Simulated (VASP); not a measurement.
# MoSeS in VASP: single point with PBEsol+D3(BJ)

Aim: the single point of MoSeS with PBEsol+D3(BJ).

All numbers are computed with VASP 6.6.1; they aren't measurements. Logs are shortened: lines on timing, memory, paths and dates and some standing lists are left out, and cuts for length are marked.

**1. The cell of the first run**

The cell holds a slab with vacuum, 3 atoms: a = 3.176 Å, b = 3.176 Å, c = 25.108 Å, α = 90.00°, β = 90.00°, γ = 120.00°.

**2. Single point, PBEsol+D3(BJ)**

INCAR

```
SYSTEM = MoSeS
PREC     = Accurate       ! precision mode
ENCUT    = 400            ! plane-wave cutoff, eV
EDIFF    = 1E-6           ! SCF threshold, eV
ISMEAR   = 0              ! smearing method
SIGMA    = 0.04           ! smearing width, eV
LREAL    = .FALSE.        ! projectors in reciprocal space
LASPH    = .TRUE.         ! aspherical terms in the spheres
NELM     = 120            ! most SCF steps
ALGO     = Normal         ! electronic algorithm
ISIF     = 2              ! what is computed and relaxed
LWAVE    = .FALSE.        ! write WAVECAR
LCHARG   = .FALSE.        ! write CHGCAR
LDIPOL   = .TRUE.       
IDIPOL   = 3            
DIPOL    = 0.5 0.5 0.618
GGA      = PS             ! functional
IVDW     = 12             ! dispersion correction
NBANDS   = 20             ! bands
GGA_COMPAT= .FALSE.      
NELMDL   = -8
```

KPOINTS

```
regular mesh
0
G
  12 12 1
  0 0 0
```

POSCAR

```
MoSeS
1.0
    3.1756135224      0.0000000000      0.0000000000
   -1.5878067612      2.7501619830      0.0000000000
    0.0000000000      0.0000000000     25.1076862197
S Mo Se
1 1 1
Direct
    0.6666666667      0.3333333333      0.5526223385
    0.3333333333      0.6666666667      0.6171671278
    0.6666666667      0.3333333333      0.6851118317
```

Potentials or basis: VASP PAW PBE potentials, release 64 (S, Mo_sv, Se).

Run with:

```bash
$ cat potpaw_PBE.64/S/POTCAR potpaw_PBE.64/Mo_sv/POTCAR potpaw_PBE.64/Se/POTCAR > POTCAR
$ mpirun -np 1 vasp_std > vasp.out
```

OUTCAR:

```text
SYSTEM = MoSeS
   PREC = Accurate
   ENCUT = 400
   EDIFF = 1E-6
   ISMEAR = 0
   LREAL = .FALSE.
   LASPH = .TRUE.
   NELM = 120
   ISIF = 2
   GGA = PS
   IVDW = 12
   NELMDL = -8
 IVDW          = 12

 ion  position               nearest neighbor table
   1  0.667  0.333  0.553-   2 2.45   2 2.45   2 2.45
   2  0.333  0.667  0.617-   1 2.45   1 2.45   1 2.45   3 2.50   3 2.50   3 2.50
   3  0.667  0.333  0.685-   2 2.50   2 2.50   2 2.50

  LATTYP: Found a hexagonal cell.
 ALAT       =     3.1756135224
 C/A-ratio  =     7.9064048703

  Lattice vectors:

 A1 = (   3.1756135224,   0.0000000000,   0.0000000000)
 A2 = (  -1.5878067612,   2.7501619830,   0.0000000000)
 A3 = (   0.0000000000,   0.0000000000,  25.1076862197)

Analysis of symmetry for initial positions (statically):
=====================================================================
 Subroutine PRICEL returns:
 Original cell was already a primitive cell.

 Routine SETGRP: Setting up the symmetry group for a
 hexagonal supercell.

 Subroutine GETGRP returns: Found  6 space group operations
 (whereof  6 operations were pure point group operations)
 out of a pool of 24 trial point group operations.

The static configuration has the point symmetry C_3v.

Analysis of symmetry for dynamics (positions and initial velocities):
=====================================================================
 Subroutine PRICEL returns:
 Original cell was already a primitive cell.

 Routine SETGRP: Setting up the symmetry group for a
 hexagonal supercell.

 Subroutine GETGRP returns: Found  6 space group operations
 (whereof  6 operations were pure point group operations)
 out of a pool of 24 trial point group operations.

The dynamic configuration has the point symmetry C_3v.

 Subroutine INISYM returns: Found  6 space group operations
 (whereof  6 operations are pure point group operations),
 and found     1 'primitive' translations

----------------------------------------------------------------------------------------

                                     Primitive cell

  volume of cell :     219.2768

  direct lattice vectors                    reciprocal lattice vectors
     3.175613522  0.000000000  0.000000000     0.314899780  0.181807473  0.000000000
    -1.587806761  2.750161983  0.000000000     0.000000000  0.363614946  0.000000000
     0.000000000  0.000000000 25.107686220     0.000000000  0.000000000  0.039828441

  length of vectors
     3.175613522  3.175613522 25.107686220     0.363614946  0.363614946  0.039828441

  position of ions in fractional coordinates (direct lattice)
     0.666666667  0.333333333  0.552622339
[... 82 lines left out ...]
   POTIM  = 0.5000    time-step for ionic-motion
   TEBEG  =    0.0;   TEEND  =   0.0 temperature during run
   PSTRESS=    0.0 pullay stress
   NELECT =      26.0000    total number of electrons
   NUPDOWN=      -1.0000    fix difference up-down
   EMIN   =  10.00;   EMAX   =-10.00  energy-range for DOS
   EFERMI =   0.00;   METHOD = LEGACY
   ISMEAR =     0;   SIGMA  =   0.04  broadening in eV -4-tet -1-fermi 0-gaus
   EFERMI_NEDOS =   21; number of points for ismear=-14 and -15
   IALGO  =     38    algorithm
   IMIX   =      4    mixing-type and parameters
     AMIX     =   0.40;   BMIX     =  1.00
     AMIX_MAG =   1.60;   BMIX_MAG =  1.00
  volume/ion in A,a.u.               =      73.09       493.25
  Fermi-wavevector in a.u.,A,eV,Ry     =   0.804270  1.519849  8.800927  0.646850
  Thomas-Fermi vector in A             =   1.912294
   LORBIT       =      0    0 simple, 1 ext, 2 COOP (PROOUT), +10 PAW based schemes
   GGA     = PS    functional components
   LHFCALC =     F    Hartree Fock is set to
   AEXX    =    0.0000 exact exchange contribution
   IVDW    =    12    specifies the selected vdW correction
   LEPSILON=     F    determine dielectric tensor
   LRPA    =     F    only Hartree local field effects (RPA)
 non-spin polarized calculation
 Gauss-broadening in eV      SIGMA  =   0.04
  energy-cutoff  :      400.00
  volume of cell :      219.28
 maximum number of plane-waves:      4014
 NGX is ok and might be reduce to    24
   NGX = 11   NGY = 11   NGZ = 81

 dipolmoment           0.000000      0.000000      0.000018 electrons x Angstroem

 number of electron      26.0000001 magnetization

 dipolmoment           0.000000      0.000000     -0.031701 electrons x Angstroem

 Free energy of the ion-electron system (eV)
  ---------------------------------------------------
  ext. energy  EPLUGINS =         0.00000000
  ---------------------------------------------------
  free energy    TOTEN  =       -22.41351368 eV

  energy without entropy =      -22.41351368  energy(sigma->0) =      -22.41351368

 E-fermi :  -2.1644     XC(G=0):  -3.2102

 val. band max:       -2.4546965527   @ k =   0.3333   0.3333   0.0000
 cond. band min:      -0.8822103178   @ k =   0.1667   0.1667   0.0000
 fundamental gap:      1.5724862349
 Fermi energy:        -2.1644337267

 k-point     1 :       0.0000    0.0000    0.0000
  band No.  band energies     occupation
      1     -63.1734      2.00000
      2     -37.3967      2.00000
      3     -37.1141      2.00000
      4     -37.1141      2.00000
      5     -16.8918      2.00000
      6     -15.5590      2.00000
[... 426 lines left out ...]
     19       4.5822      0.00000
     20       6.8512      0.00000

------------------------ aborting loop because EDIFF is reached ----------------------------------------

 vacuum level on the upper side and lower side of the slab       (xc-potential included)        -0.330         0.312

 Edisp (eV)   -0.80597

 E8    (eV) :    -0.5397

  FORCE on cell =-STRESS in cart. coord.  units (eV):
  Direction    XX          YY          ZZ          XY          YZ          ZX
  --------------------------------------------------------------------------------------
  -------------------------------------------------------------------------------------
  Total      -0.87536    -0.87536    -2.57092    -0.00000     0.00000     0.00000
  in kB      -6.39597    -6.39597   -18.78480    -0.00000     0.00000     0.00000
  external pressure =      -10.53 kB  Pullay stress =        0.00 kB

 VOLUME and BASIS-vectors are now :
 -----------------------------------------------------------------------------
  energy-cutoff  :      400.00
  volume of cell :      219.28
      direct lattice vectors                 reciprocal lattice vectors
     3.175613522  0.000000000  0.000000000     0.314899780  0.181807473  0.000000000
    -1.587806761  2.750161983  0.000000000     0.000000000  0.363614946  0.000000000
     0.000000000  0.000000000 25.107686220     0.000000000  0.000000000  0.039828441

 POSITION                                       TOTAL-FORCE (eV/Angst)
 -----------------------------------------------------------------------------------
      1.58781      0.91672     13.87507        -0.000000     -0.000000      1.391741
     -0.00000      1.83344     15.49564         0.000000      0.000000     -1.275979
      1.58781      0.91672     17.20157        -0.000000      0.000000     -0.115761
 -----------------------------------------------------------------------------------
    total drift:                                0.000000     -0.000000     -0.000158

  FREE ENERGIE OF THE ION-ELECTRON SYSTEM (eV)
  ---------------------------------------------------
  free  energy   TOTEN  =       -23.2194798530 eV

  energy  without entropy=      -23.2194798530  energy(sigma->0) =      -23.21947985

 vacuum level on the upper side and lower side of the slab         2.754         3.412
```

Wall time 89 s (1 thread of Intel Xeon (Emerald Rapids), shared host); peak memory 0.31 GiB.

Results:

```
Free energy                : -23.2195 eV
Largest force              : 1.392 eV/Å
Band gap on the k mesh     : 1.57 eV (least direct gap 1.86 eV)
Dispersion energy per atom : -0.269 eV
```

Forces in eV/Å, atoms in the order of the input:
```
S    0.000  0.000  1.392
Mo   0.000  0.000 -1.276
Se   0.000  0.000 -0.116
```

Levels at points of the mesh, in eV from the valence-band top:
```csv
k point,band 10,band 11,band 12,band 13,band 14,band 15,band 16,band 17
"(0.00, 0.00, 0.00)",-2.16,-1.03,-1.03,-0.47,2.78,2.78,3.35,3.35
"(0.50, 0.00, 0.00)",-2.82,-2.15,-0.76,-0.56,2.32,2.62,3.67,4.16
```

Caveat: the PAW data sets were made with another functional, which shifts forces and pressure a little.
